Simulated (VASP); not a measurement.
The system is Re.

```xyz
8
Lattice="4.9009 0.0000 0.0000 0.0000 4.9009 0.0000 0.0000 0.0000 4.9009" Properties=species:S:1:pos:R:3 pbc="T T T"
Re    0.0000    0.0000    0.0000
Re    2.4504    2.4504    2.4504
Re    1.2252    0.0000    2.4504
Re    3.6757    0.0000    2.4504
Re    2.4504    1.2252    0.0000
Re    2.4504    3.6757    0.0000
Re    0.0000    2.4504    1.2252
Re    0.0000    2.4504    3.6757
```

- Program: VASP 6.6.1
- Task: relaxation of cell and atoms
- Functional: RPBE
- Potentials or basis: VASP PAW PBE potentials, release 64 (Re)
- Cutoff: 600 eV
- k mesh: 5 × 5 × 5
- Occupations: fermi-dirac, width 0.1 eV
- Spin: no spin polarisation

At the start: pressure 15.2 GPa; volume 14.71 Å³/atom.

Problem. How do energy, volume and symmetry change on relaxing?

Solution. Over 4 steps the energy falls by 27.3 meV/atom and the volume is 15.32 Å³/atom (+4.1 %); space group Pm-3n (No. 223, to 0.1 Å) before and after.

The path:
```
step  energy change (eV)  largest force (eV/Å)  pressure (GPa)  volume (Å³)
   1              0.0000                0.0000           15.20       117.71
   2              2.5830                0.0000          -37.48       143.13
   3             -0.2176                0.0000           -0.97       122.86
   4             -0.2187                0.0000           -0.08       122.53
```

Final structure:
```cif
data_structure
_symmetry_space_group_name_H-M 'P 1'
_symmetry_Int_Tables_number 1
_cell_length_a 4.9669
_cell_length_b 4.9669
_cell_length_c 4.9669
_cell_angle_alpha 90.000
_cell_angle_beta 90.000
_cell_angle_gamma 90.000
_cell_volume 122.53
loop_
_atom_site_label
_atom_site_type_symbol
_atom_site_fract_x
_atom_site_fract_y
_atom_site_fract_z
_atom_site_occupancy
Re1 Re 0.00000 0.00000 0.00000 1
Re2 Re 0.50000 0.50000 0.50000 1
Re3 Re 0.25000 0.00000 0.50000 1
Re4 Re 0.75000 0.00000 0.50000 1
Re5 Re 0.50000 0.25000 0.00000 1
Re6 Re 0.50000 0.75000 0.00000 1
Re7 Re 0.00000 0.50000 0.25000 1
Re8 Re 0.00000 0.50000 0.75000 1
```

Caveat: the PAW data sets were made with another functional, which shifts forces and pressure a little.

Timing: the RPBE cell relaxation behind this (8 atoms in its input) took 1.8 min (wall time) on one MPI rank of Intel Xeon 6975P-C (Granite Rapids). Launch command: `mpirun -np 1 vasp_std > vasp.out`. The host was shared with other jobs.
